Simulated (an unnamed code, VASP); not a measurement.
## Ge2Sb2Te5 in VASP and in the unnamed code

```
CELL_PARAMETERS angstrom
4.50949 0.00000 0.00000
-2.25475 3.90533 0.00000
0.00000 0.00000 17.46436
ATOMIC_POSITIONS crystal
Ge 0.00000 0.00000 0.33147
Ge 0.00000 0.00000 0.66853
Sb 0.33333 0.66667 0.11216
Sb 0.66667 0.33333 0.88784
Te 0.00000 0.00000 0.00000
Te 0.33333 0.66667 0.79136
Te 0.66667 0.33333 0.20864
Te 0.33333 0.66667 0.40975
Te 0.66667 0.33333 0.59025
```

Alike in both runs: task single point; functional PBE; k mesh 12 × 12 × 2; occupations gaussian, width 0.03 eV; no spin polarisation.

|  | VASP | unnamed code |
| --- | --- | --- |
| version | VASP 6.6.1 | unnamed code |
| potentials or method | VASP PAW PBE potentials, release 64 (Ge_d, Sb, Te) | scalar-relativistic, plane waves, PAW |
| plane-wave cutoff (eV) | 520 | 420 |
| valence electrons in the cell | 68 | 138 |

The unnamed code gave:

* gap on the k mesh at the Fermi level (eV): none
* pressure (GPa): -3.1
* traceless stress, the component that is largest in VASP (GPa): 1.83
* rms of the force components (eV/Å): 0.098

Q: What did VASP give for the same quantities?

A: gap on the k mesh at the Fermi level (eV): none; pressure (GPa): -3.1; traceless stress, the component that is largest in VASP (GPa): 1.82; rms of the force components (eV/Å): 0.094.

Atom by atom the forces differ by 0.005 eV/Å (rms over components). A gap of «none» marks a metal or a gap that the smearing closes. VASP's potentials hold 68 valence electrons a cell and the unnamed code's 138, so a difference there can come from the potentials and not from the codes.

Spin-orbit coupling is off throughout.

Time and hardware:

|  | VASP | unnamed code |
| --- | --- | --- |
| wall time | not given | 53 s |
| run on | 1 core | 2 threads |
| processor | AMD EPYC 9755 | Arm Neoverse N1 |
| launch command | `mpirun -np 1 vasp_std > vasp.out` | `dft run input.yaml --threads 2 --pin off --max-ram 4096MiB --backend cpu --events-out ev --progress --plain --runs-dir out` |

Each run was timed once on a host shared with other jobs, which can slow it. A run may also have computed things that aren't shown. The unnamed code was a development build.
